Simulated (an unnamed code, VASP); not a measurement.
One calculation of TiO2, two programs

```
Ti O
1.0
    -1.90885    1.90885    4.88879
     1.90885   -1.90885    4.88879
     1.90885    1.90885   -4.88879
Ti O
2 4
Direct
  0.00000 0.00000 0.00000
  0.75000 0.25000 0.50000
  0.20527 0.20527 0.00000
  0.95527 0.45527 0.50000
  0.54473 0.04473 0.50000
  0.79473 0.79473 0.00000
```

Alike in both runs: functional PBE; k mesh 8 × 8 × 8; occupations gaussian, width 0.02 eV; no spin polarisation; Hubbard terms Ti d U = 4.0 eV.

The unnamed code relaxed the structure, and its values are those at the end. VASP's run is a single point on that final structure, the one shown.

|  | VASP | unnamed code |
| --- | --- | --- |
| version | VASP 6.6.1 | unnamed code |
| potentials or method | VASP PAW PBE potentials, release 64 (Ti_sv, O) | scalar-relativistic, plane waves, PAW |
| plane-wave cutoff (eV) | 600 | 520 |
| valence electrons in the cell | 48 | 48 |

|  | VASP | unnamed code | unnamed code less VASP |
| --- | --- | --- | --- |
| gap on the k mesh at the Fermi level (eV) | 2.69 | 2.65 | -0.040 |
| least direct gap on the mesh (eV) | 2.96 | 2.91 | -0.042 |
| pressure (GPa) | 4.0 | 0.0 | -3.95 |
| rms of the force components (eV/Å) | 0.070 | 0.000 | -0.0698 |

The programs project onto different local orbitals, so the same U acts differently, and such runs can settle in different states.

Time and hardware:

- unnamed code: 78 s of wall time on 2 threads of an Intel Xeon at 2.5 GHz (Skylake/Cascade Lake), started by `dft run input.yaml --threads 2 --pin off --max-ram 4096MiB --backend cpu --events-out ev --progress --plain --runs-dir out`.

Each run was timed once on a shared host, so it is rough. The unnamed code's time covers its whole relaxation, of 4 steps. The unnamed code was a development build.
